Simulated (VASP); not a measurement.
Runs of VASP 6.6.1 on SiS2. Symmetry: Fm-3m, No. 225, cubic system. Conventional cell: a = 5.894 Å, b = 5.894 Å, c = 5.894 Å, α = 90.00°, β = 90.00°, γ = 90.00°. Within 3.4 Å of Si (site symmetry m-3m) lie 8 S at 2.55 Å. S (site symmetry -43m) has 4 Si at 2.55 Å and 6 S at 2.95 Å within 3.4 Å. 

| level | k mesh | cutoff (eV) | grid for exact exchange (PRECFOCK) | share of exact exchange | screening parameter | gap on the mesh (eV) | pressure (GPa) |
| --- | --- | --- | --- | --- | --- | --- | --- |
| PBE | 6 × 6 × 6 | 500 | - | - | - | none | 0.5 |
| HSE06 | 4 × 4 × 4 | 400 | Normal | 0.25 | 0.2079 1/Å | none | (a) |
| PBE-based screened hybrid with 40 % exact exchange | 4 × 4 × 4 | 400 | Normal | 0.4 | 0.5 1/Å | none | -1.5 |
| PBE | 6 × 6 × 6, shifted | 500 | - | - | - | none | 1.4 |

Alike in all rows: task single point; potentials or basis VASP PAW PBE potentials, release 64 (Si, S); no spin polarisation; cell as given; smearing fermi-dirac 0.02 eV.

Question: Estimate the missing entries.

Answer: (a) -1.3.

Caveats: some runs use coarse meshes; the PAW data sets were made with another functional, which shifts forces and pressure a little (at least some runs).

A gap of «none» marks levels without a gap at the run's occupations.

Run times: 4 timed runs behind this (inputs of 3 atoms) took 2.1 to 11 min of wall time each, on one MPI rank of Intel Xeon 8259CL. Among them: PBE single point (2 runs), 2.1 to 8.3 min each; HSE06 single point, 9.8 min. Launch command: `mpirun -np 1 vasp_std > vasp.out`. The times give a sense of scale, and aren't a controlled comparison. The hosts were shared, so the times are rough.
